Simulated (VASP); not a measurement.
# SrCl2 (Fmmm) in VASP: notebook

The runs below take SrCl2 through single point, with PBE.

Program: VASP 6.6.1. These are calculated values, not measurements. Logs are shortened: lines on timing, memory, paths and dates and some standing lists are left out, and cuts for length are marked.

### 1 The cell of the first run

The structure is orthorhombic, space group Fmmm (No. 69). The conventional cell has a = 6.968 Å, b = 7.003 Å, c = 7.144 Å, α = 90.00°, β = 90.00°, γ = 90.00°. Within 4.0 Å of Sr (site symmetry mmm) lie 8 Cl at 3.05 Å. Cl (site symmetry 222) has 4 Sr at 3.05 Å and 6 Cl at 3.48 to 3.57 Å within 4.0 Å.

### 2 Single point, PBE

INCAR reads:

```
SYSTEM = SrCl2
PREC = Accurate
ENCUT = 520
EDIFF = 1E-6
ISMEAR = 0
SIGMA = 0.05
LREAL = .FALSE.
LASPH = .TRUE.
NELM = 60
ALGO = Normal
ISIF = 2
LWAVE = .FALSE.
LCHARG = .TRUE.
GGA = PE
LELF = .TRUE.
LVHAR = .TRUE.
NBANDS = 19
```

KPOINTS reads:

```
regular mesh
0
G
  6 6 6
  0 0 0
```

POSCAR reads:

```
SrCl2
1.0
    0.0000000000      3.5720146938      3.4840340363
    3.5016301678      0.0000000000      3.4840340363
    3.5016301678      3.5720146938      0.0000000000
Sr Cl
1 2
Direct
    0.0000000000      0.0000000000      0.0000000000
    0.2500000000      0.2500000000      0.2500000000
    0.7500000000      0.7500000000      0.7500000000
```

Potentials or basis: VASP PAW PBE potentials, release 64 (Sr_sv, Cl).

On the command line:

```sh
> cat potpaw_PBE.64/Sr_sv/POTCAR potpaw_PBE.64/Cl/POTCAR > POTCAR
> mpirun -np 1 vasp_std > vasp.out
```

OUTCAR:

```text
SYSTEM = SrCl2
   PREC = Accurate
   ENCUT = 520
   EDIFF = 1E-6
   ISMEAR = 0
   LREAL = .FALSE.
   LASPH = .TRUE.
   NELM = 60
   ISIF = 2
   GGA = PE

 ion  position               nearest neighbor table
   1  0.000  0.000  0.000-   3 3.05   3 3.05   3 3.05   2 3.05   3 3.05   2 3.05   2 3.05   2 3.05

   2  0.250  0.250  0.250-   1 3.05   1 3.05   1 3.05   1 3.05
   3  0.750  0.750  0.750-   1 3.05   1 3.05   1 3.05   1 3.05

  LATTYP: Found a face centered orthorhombic cell.
 ALAT       =     6.9680680726
 B/A-ratio  =     1.0050505051
 C/A-ratio  =     1.0252525253

  Lattice vectors:

 A1 = (   3.5016301678,   3.5720146938,   0.0000000000)
 A2 = (   0.0000000000,   3.5720146938,   3.4840340363)
 A3 = (   3.5016301678,   0.0000000000,   3.4840340363)

Analysis of symmetry for initial positions (statically):
=====================================================================
 Subroutine PRICEL returns:
 Original cell was already a primitive cell.

 Routine SETGRP: Setting up the symmetry group for a
 face centered orthorhombic supercell.

 Subroutine GETGRP returns: Found  8 space group operations
 (whereof  8 operations were pure point group operations)
 out of a pool of  8 trial point group operations.

The static configuration has the point symmetry D_2h.

Analysis of symmetry for dynamics (positions and initial velocities):
=====================================================================
 Subroutine PRICEL returns:
 Original cell was already a primitive cell.

 Routine SETGRP: Setting up the symmetry group for a
 face centered orthorhombic supercell.

 Subroutine GETGRP returns: Found  8 space group operations
 (whereof  8 operations were pure point group operations)
 out of a pool of  8 trial point group operations.

The dynamic configuration has the point symmetry D_2h.

 Subroutine INISYM returns: Found  8 space group operations
 (whereof  8 operations are pure point group operations),
 and found     1 'primitive' translations

----------------------------------------------------------------------------------------

                                     Primitive cell

  volume of cell :      87.1557

  direct lattice vectors                    reciprocal lattice vectors
     0.000000000  3.572014694  3.484034036    -0.142790636  0.139977028  0.143511801
     3.501630168  0.000000000  3.484034036     0.142790636 -0.139977028  0.143511801
     3.501630168  3.572014694  0.000000000     0.142790636  0.139977028 -0.143511801
[... 86 lines left out ...]
   EDIFF  = 0.1E-05   stopping-criterion for ELM
   LREAL  =      F    real-space projection
   EDIFFG = 0.1E-04   stopping-criterion for IOM
   NSW    =      0    number of steps for IOM
   IBRION =     -1    ionic relax: 0-MD 1-quasi-New 2-CG
   NFREE  =      0    steps in history (QN), initial steepest desc. (CG)
   ISIF   =      2    stress and relaxation
   ISYM   =      2    0-nonsym 1-usesym 2-fastsym
   POTIM  = 0.5000    time-step for ionic-motion
   TEBEG  =    0.0;   TEEND  =   0.0 temperature during run
   PSTRESS=    0.0 pullay stress
   NELECT =      24.0000    total number of electrons
   NUPDOWN=      -1.0000    fix difference up-down
   EMIN   =  10.00;   EMAX   =-10.00  energy-range for DOS
   EFERMI =   0.00;   METHOD = LEGACY
   ISMEAR =     0;   SIGMA  =   0.05  broadening in eV -4-tet -1-fermi 0-gaus
   EFERMI_NEDOS =   21; number of points for ismear=-14 and -15
   IALGO  =     38    algorithm
   IMIX   =      4    mixing-type and parameters
     AMIX     =   0.40;   BMIX     =  1.00
     AMIX_MAG =   1.60;   BMIX_MAG =  1.00
  volume/ion in A,a.u.               =      29.05       196.05
  Fermi-wavevector in a.u.,A,eV,Ry     =   1.065074  2.012699 15.434224  1.134383
  Thomas-Fermi vector in A             =   2.200614
   LORBIT       =      0    0 simple, 1 ext, 2 COOP (PROOUT), +10 PAW based schemes
   GGA     = PE    functional components
   LHFCALC =     F    Hartree Fock is set to
   AEXX    =    0.0000 exact exchange contribution
   IVDW    =     0    specifies the selected vdW correction
   LEPSILON=     F    determine dielectric tensor
   LRPA    =     F    only Hartree local field effects (RPA)
 non-spin polarized calculation
 Gauss-broadening in eV      SIGMA  =   0.05
  energy-cutoff  :      520.00
  volume of cell :       87.16
 maximum number of plane-waves:      2363
 NGX is ok and might be reduce to    40

 number of electron      24.0000000 magnetization

 Free energy of the ion-electron system (eV)
  ---------------------------------------------------
  ext. energy  EPLUGINS =         0.00000000
  ---------------------------------------------------
  free energy    TOTEN  =       -12.78664168 eV

  energy without entropy =      -12.78664168  energy(sigma->0) =      -12.78664168

 E-fermi :   0.2706     XC(G=0):  -8.1704

 val. band max:        0.0456848789   @ k =   0.5000   0.5000   0.0000
 cond. band min:       5.2057934868   @ k =   0.0000   0.0000   0.0000
 fundamental gap:      5.1601086079
 Fermi energy:         0.2706258573

 k-point     1 :       0.0000    0.0000    0.0000
  band No.  band energies     occupation
      1     -32.9930      2.00000
      2     -14.9763      2.00000
      3     -14.9748      2.00000
      4     -14.9688      2.00000
      5     -13.2411      2.00000
      6     -12.4410      2.00000
[... 505 lines left out ...]
      6     -12.6496      2.00000
[... 11 lines left out ...]
     18       8.5651      0.00000
     19       9.6494      0.00000

 [... further k-points ...]

------------------------ aborting loop because EDIFF is reached ----------------------------------------

  FORCE on cell =-STRESS in cart. coord.  units (eV):
  Direction    XX          YY          ZZ          XY          YZ          ZX
  --------------------------------------------------------------------------------------
  -------------------------------------------------------------------------------------
  Total        0.1981018     -0.3330644      0.3357949      0.0000000      0.0000000     -0.0000000
  in kB        3.6416903     -6.1226998      6.1728933      0.0000000      0.0000000     -0.0000000
  external PRESSURE =       1.2306279 kB  Pullay stress =       0.0000000 kB

 VOLUME and BASIS-vectors are now :
 -----------------------------------------------------------------------------
  energy-cutoff  :      520.00
  volume of cell :       87.16
      direct lattice vectors                 reciprocal lattice vectors
     0.000000000  3.572014694  3.484034036    -0.142790636  0.139977028  0.143511801
     3.501630168  0.000000000  3.484034036     0.142790636 -0.139977028  0.143511801
     3.501630168  3.572014694  0.000000000     0.142790636  0.139977028 -0.143511801

 POSITION                                       TOTAL-FORCE (eV/Angst)
 -----------------------------------------------------------------------------------
      0.00000      0.00000      0.00000         0.000000      0.000000      0.000000
      1.75082      1.78601      1.74202        -0.000000     -0.000000     -0.000000
      5.25245      5.35802      5.22605         0.000000      0.000000      0.000000
 -----------------------------------------------------------------------------------
    total drift:                               -0.000000     -0.000000      0.000000

  FREE ENERGIE OF THE ION-ELECTRON SYSTEM (eV)
  ---------------------------------------------------
  free  energy   TOTEN  =       -12.7866416842 eV

  energy  without entropy=      -12.7866416842  energy(sigma->0) =      -12.78664168
```

OSZICAR:

```text
N       E                     dE             d eps       ncg     rms          rms(c)
DAV:   1     0.142743984173E+03    0.14274E+03   -0.11470E+04  1748   0.113E+03
DAV:   2    -0.348149564060E+01   -0.14623E+03   -0.14245E+03  2298   0.222E+02
DAV:   3    -0.127532163032E+02   -0.92717E+01   -0.92408E+01  2252   0.560E+01
DAV:   4    -0.130709179014E+02   -0.31770E+00   -0.31712E+00  2951   0.867E+00
DAV:   5    -0.130743668855E+02   -0.34490E-02   -0.34485E-02  2381   0.835E-01    0.122E+01
DAV:   6    -0.127681194226E+02    0.30625E+00   -0.62120E-01  2053   0.437E+00    0.786E+00
DAV:   7    -0.127767293770E+02   -0.86100E-02   -0.35803E-01  2397   0.357E+00    0.218E+00
DAV:   8    -0.127841317370E+02   -0.74024E-02   -0.53161E-02  1954   0.128E+00    0.387E-01
DAV:   9    -0.127851836490E+02   -0.10519E-02   -0.21198E-03  2238   0.267E-01    0.138E-01
DAV:  10    -0.127865257820E+02   -0.13421E-02   -0.96072E-04  1884   0.180E-01    0.336E-02
DAV:  11    -0.127866195943E+02   -0.93812E-04   -0.62609E-05  2327   0.449E-02    0.416E-02
DAV:  12    -0.127866400589E+02   -0.20465E-04   -0.20777E-05  1883   0.233E-02    0.407E-03
DAV:  13    -0.127866416979E+02   -0.16390E-05   -0.18058E-06  2190   0.740E-03    0.442E-03
DAV:  14    -0.127866416842E+02    0.13718E-07   -0.39488E-07  1503   0.415E-03
   1 F= -.12786642E+02 E0= -.12786642E+02  d E =-.212542E-12
```

stdout:

```text
POSCAR found type information on POSCAR SrCl
 POSCAR found :  2 types and       3 ions
 scaLAPACK will be used
 LDA part: xc-table for (Slater+PW92), standard interpolation
 POSCAR, INCAR and KPOINTS ok, starting setup
 FFT: planning ... GRIDC
 FFT: planning ... GRID_SOFT
 FFT: planning ... GRID
 WAVECAR not read
 entering main loop
```

Wall time 2.8 min (1 thread of Oxide Virtual Turin-like, shared host); peak memory 0.24 GiB.

What came out:

| Quantity | Value |
| --- | --- |
| Free energy | -12.7866 eV |
| Pressure | 0.1 GPa |
| Band gap on the k mesh | 5.16 eV (least direct gap 5.45 eV) |

Caveat: the cell differs from its parent crystal (strain +e along x and -e along y -0.0100, strain +e along z and -e/2 along x and y -0.0100).

### 3 Single point, PBE

INCAR reads:

```
PREC     = Accurate       # precision mode
ENCUT    = 520            # plane-wave cutoff, eV
EDIFF    = 1E-6           # SCF threshold, eV
ISMEAR   = 0              # smearing method
SIGMA    = 0.05           # smearing width, eV
LREAL    = F              # projectors in reciprocal space
LASPH    = T              # aspherical terms in the spheres
NELM     = 100            # most SCF steps
ALGO     = Normal         # electronic algorithm
ISIF     = 2              # what is computed and relaxed
LWAVE    = F              # write WAVECAR
LCHARG   = T              # write CHGCAR
GGA      = PE             # functional
LELF     = T              # ELF
LVHAR    = T            
NBANDS   = 19             # bands
```

KPOINTS reads:

```
Automatic mesh
0
Gamma
  6 6 6
```

POSCAR reads:

```
SrCl2
1.0
    0.0000000000      3.5368224308      3.5544185623
    3.4664379048      0.0000000000      3.5544185623
    3.4664379048      3.5368224308      0.0000000000
Sr Cl
1 2
Direct
    0.0000000000      0.0000000000      0.0000000000
    0.2500000000      0.2500000000      0.2500000000
    0.7500000000      0.7500000000      0.7500000000
```

Potentials or basis: VASP PAW PBE potentials, release 64 (Sr_sv, Cl).

On the command line:

```sh
> cat potpaw_PBE.64/Sr_sv/POTCAR potpaw_PBE.64/Cl/POTCAR > POTCAR
> mpirun -np 1 vasp_std > vasp.out
```

OUTCAR:

```text
PREC = Accurate
   ENCUT = 520
   EDIFF = 1E-6
   ISMEAR = 0
   LREAL = F
   LASPH = T
   NELM = 100
   ISIF = 2
   GGA = PE

 ion  position               nearest neighbor table
   1  0.000  0.000  0.000-   3 3.05   2 3.05   3 3.05   2 3.05   3 3.05   2 3.05   2 3.05   3 3.05

   2  0.250  0.250  0.250-   1 3.05   1 3.05   1 3.05   1 3.05
   3  0.750  0.750  0.750-   1 3.05   1 3.05   1 3.05   1 3.05

  LATTYP: Found a face centered orthorhombic cell.
 ALAT       =     6.9328758096
 B/A-ratio  =     1.0203045685
 C/A-ratio  =     1.0253807107

  Lattice vectors:

 A1 = (   0.0000000000,   3.5368224308,   3.5544185623)
 A2 = (   3.4664379048,   0.0000000000,   3.5544185623)
 A3 = (   3.4664379048,   3.5368224308,   0.0000000000)

Analysis of symmetry for initial positions (statically):
=====================================================================
 Subroutine PRICEL returns:
 Original cell was already a primitive cell.

 Routine SETGRP: Setting up the symmetry group for a
 face centered orthorhombic supercell.

 Subroutine GETGRP returns: Found  8 space group operations
[... 165 lines left out ...]

  energy without entropy =      -12.78656040  energy(sigma->0) =      -12.78656040

 E-fermi :   0.2900     XC(G=0):  -8.1704

 val. band max:        0.0763548982   @ k =   0.0000   0.5000   0.5000
 cond. band min:       5.2075520828   @ k =   0.0000   0.0000   0.0000
 fundamental gap:      5.1311971847
 Fermi energy:         0.2899525688

 k-point     1 :       0.0000    0.0000    0.0000
  band No.  band energies     occupation
      1     -32.9930      2.00000
      2     -14.9777      2.00000
      3     -14.9718      2.00000
      4     -14.9703      2.00000
      5     -13.2411      2.00000
      6     -12.4409      2.00000
[... 505 lines left out ...]
      6     -12.6251      2.00000
[... 11 lines left out ...]
     18       8.5201      0.00000
     19       9.6726      0.00000

 [... further k-points ...]

------------------------ aborting loop because EDIFF is reached ----------------------------------------

  FORCE on cell =-STRESS in cart. coord.  units (eV):
  Direction    XX          YY          ZZ          XY          YZ          ZX
  --------------------------------------------------------------------------------------
  -------------------------------------------------------------------------------------
  Total        0.4758676     -0.0713058     -0.2032049      0.0000000      0.0000000      0.0000000
  in kB        8.7478526     -1.3108121     -3.7355063      0.0000000      0.0000000      0.0000000
  external PRESSURE =       1.2338447 kB  Pullay stress =       0.0000000 kB

 VOLUME and BASIS-vectors are now :
 -----------------------------------------------------------------------------
  energy-cutoff  :      520.00
  volume of cell :       87.16
      direct lattice vectors                 reciprocal lattice vectors
     0.000000000  3.536822431  3.554418562    -0.144240288  0.141369834  0.140669983
     3.466437905  0.000000000  3.554418562     0.144240288 -0.141369834  0.140669983
     3.466437905  3.536822431  0.000000000     0.144240288  0.141369834 -0.140669983

 POSITION                                       TOTAL-FORCE (eV/Angst)
 -----------------------------------------------------------------------------------
      0.00000      0.00000      0.00000         0.000000     -0.000000     -0.000000
      1.73322      1.76841      1.77721         0.000000     -0.000000      0.000000
      5.19966      5.30523      5.33163        -0.000000      0.000000     -0.000000
 -----------------------------------------------------------------------------------
    total drift:                               -0.000000     -0.000000      0.000000

  FREE ENERGIE OF THE ION-ELECTRON SYSTEM (eV)
  ---------------------------------------------------
  free  energy   TOTEN  =       -12.7865603988 eV

  energy  without entropy=      -12.7865603988  energy(sigma->0) =      -12.78656040
```

stdout:

```text
POSCAR found type information on POSCAR SrCl
 POSCAR found :  2 types and       3 ions
 scaLAPACK will be used
 LDA part: xc-table for (Slater+PW92), standard interpolation
 POSCAR, INCAR and KPOINTS ok, starting setup
 FFT: planning ... GRIDC
 FFT: planning ... GRID_SOFT
 FFT: planning ... GRID
 WAVECAR not read
 entering main loop
```

Wall time 2.6 min (1 thread of Oxide Virtual Turin-like, shared host); peak memory 0.23 GiB.

What came out:

```yaml
Free_energy: -12.7866 eV
Pressure: 0.1 GPa
Band_gap_on_the_k_mesh: 5.13 eV (least direct gap 5.42 eV)
```

Stress tensor (GPa, compression positive):
```
 0.87  0.00  0.00
 0.00 -0.13  0.00
 0.00  0.00 -0.37
```

Caveat: the cell differs from its parent crystal (strain +e along x and -e along y -0.0100, strain +e along z and -e/2 along x and y +0.0100). A k mesh can miss the band edges.
